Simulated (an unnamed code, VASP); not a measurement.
## Cs4Au in VASP and in the unnamed code

The input INCAR:

```
PREC = Accurate
ENCUT = 520
EDIFF = 1E-7
ISMEAR = 0
SIGMA = 0.1
LREAL = False
LASPH = True
NELM = 100
ALGO = Fast
ISIF = 2
LWAVE = False
LCHARG = False
GGA = PE
NBANDS = 32
```

File KPOINTS:

```
regular mesh
0
Gamma
  6 6 6
```

POSCAR

```
Cs4Au
1.0
   -4.5105437754      4.5105437754      4.5105437754
    4.5105437754     -4.5105437754      4.5105437754
    4.5105437754      4.5105437754     -4.5105437754
Cs Au
4 1
Direct
    0.0000000000      0.0000000000      0.5000000000
    0.5000000000      0.0000000000      0.0000000000
    0.0000000000      0.5000000000      0.0000000000
    0.5000000000      0.5000000000      0.5000000000
    0.0000000000      0.0000000000      0.0000000000
```

Input for the unnamed code:

```yaml
crystal:
  lattice:
    - [-4.5105437754, 4.5105437754, 4.5105437754]
    - [4.5105437754, -4.5105437754, 4.5105437754]
    - [4.5105437754, 4.5105437754, -4.5105437754]
  atoms:
    - { symbol: Cs, position: [0.0, 0.0, 0.5] }
    - { symbol: Cs, position: [0.5, 0.0, 0.0] }
    - { symbol: Cs, position: [0.0, 0.5, 0.0] }
    - { symbol: Cs, position: [0.5, 0.5, 0.5] }
    - { symbol: Au, position: [0.0, 0.0, 0.0] }
basis:
  ecutwfc: 420
kpoints:
  mp_grid: { grid: [6, 6, 6] }
hamiltonian:
  xc: pbe
scf:
  occupations: { method: gaussian, width: 0.1 }
output:
  forces: true
  stress: true
  eigenvalues: true
```

Alike in both runs: task single point; functional PBE; k mesh 6 × 6 × 6; occupations gaussian, width 0.1 eV; no spin polarisation.

|  | VASP | unnamed code |
| --- | --- | --- |
| version | VASP 6.6.1 | unnamed code |
| potentials or method | VASP PAW PBE potentials, release 64 (Cs_sv, Au) | scalar-relativistic, plane waves, PAW |
| plane-wave cutoff (eV) | 520 | 420 |
| valence electrons in the cell | 47 | 55 |

|  | VASP | unnamed code | unnamed code less VASP |
| --- | --- | --- | --- |
| gap on the k mesh at the Fermi level (eV) | none | none | - |
| pressure (GPa) | 0.3 | 0.3 | 0.00 |

A gap of «none» marks a metal or a gap that the smearing closes. With one functional, cell and mesh, what is left measures potentials, basis and numerics. VASP's potentials hold 47 valence electrons a cell and the unnamed code's 55, so a difference there can come from the potentials and not from the codes.

Neither program's run includes spin-orbit coupling.

Time and hardware:

- unnamed code: 14 s of wall time on 1 thread of an Arm Neoverse V1, started by `dft run input.yaml --threads 1 --pin off --max-ram 2048MiB --backend cpu --events-out ev --progress --plain --runs-dir out`.

Each time is that of a single run on a host shared with other jobs, which can slow it. A run may also have computed things that aren't shown. The unnamed code was a development build.
